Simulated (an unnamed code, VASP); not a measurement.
**Lu: VASP beside the unnamed code**

The input INCAR:

```
SYSTEM = Lu
PREC = Accurate
ENCUT = 520
EDIFF = 1E-6
ISMEAR = -1
SIGMA = 0.05
LREAL = .False.
LASPH = .True.
NELM = 80
ALGO = Normal
ISIF = 2
LWAVE = .False.
LCHARG = .False.
GGA = PE
NBANDS = 32
```

Contents of KPOINTS:

```
regular mesh
0
Gamma
  14 14 8
  0 0 0
```

POSCAR

```
Lu
1.0
    2.5757012692      0.0000000000      0.0000000000
   -1.2878506346      2.2306227317      0.0000000000
    0.0000000000      0.0000000000      4.3558218009
Lu
2
Direct
    0.3333333333      0.6666666667      0.2500000000
    0.6666666667      0.3333333333      0.7500000000
```

Input for the unnamed code:

```yaml
crystal:
  lattice:
    - [2.5757012692, 0.0, 0.0]
    - [-1.2878506346, 2.2306227317, 0.0]
    - [0.0, 0.0, 4.3558218009]
  atoms:
    - { symbol: Lu, position: [0.3333333333, 0.6666666667, 0.25] }
    - { symbol: Lu, position: [0.6666666667, 0.3333333333, 0.75] }
kpoints:
  mp_grid: { grid: [14, 14, 8] }
scf:
  occupations: { method: fermi_dirac, width: 0.05 }
hamiltonian:
  xc: pbe
  pseudopotentials: { kind: all_electron, datasets: crystal }
output:
  forces: true
  stress: true
  eigenvalues: true
```

Change from the starting cell: volume scaled by 0.43, crystal datasets.

Alike in both runs: task single point; functional PBE; k mesh 14 × 14 × 8; occupations fermi-dirac, width 0.05 eV; no spin polarisation.

|  | VASP | unnamed code |
| --- | --- | --- |
| version | VASP 6.6.1 | unnamed code |
| potentials or method | VASP PAW PBE potentials, release 64 (Lu), cutoff 520 eV | all-electron PAW with datasets made for the crystal, scalar-relativistic |

The unnamed code gave:

```
pressure (GPa)                                                : 161.2
traceless stress, the component that is largest in VASP (GPa) : -0.02
```

Estimate VASP's values.

pressure (GPa): 165.0; traceless stress, the component that is largest in VASP (GPa): -0.79.

Both programs put the cell under a high pressure, so it lies far from rest at this level. The unnamed code ran all-electron here, and VASP with PAW potentials.

Neither program's run includes spin-orbit coupling. Noted on VASP's run: the cell as given lies far from equilibrium.

Cost of the runs:

- unnamed code: 35 s of wall time on 1 thread of an Arm Neoverse V1, started by `dft run input.yaml --threads 1 --pin off --max-ram 2048MiB --backend cpu --events-out ev --progress --plain --runs-dir out`.

Each time is that of a single run on a host shared with other jobs, which can slow it. A time includes anything else that the run computed. The unnamed code was a development build.
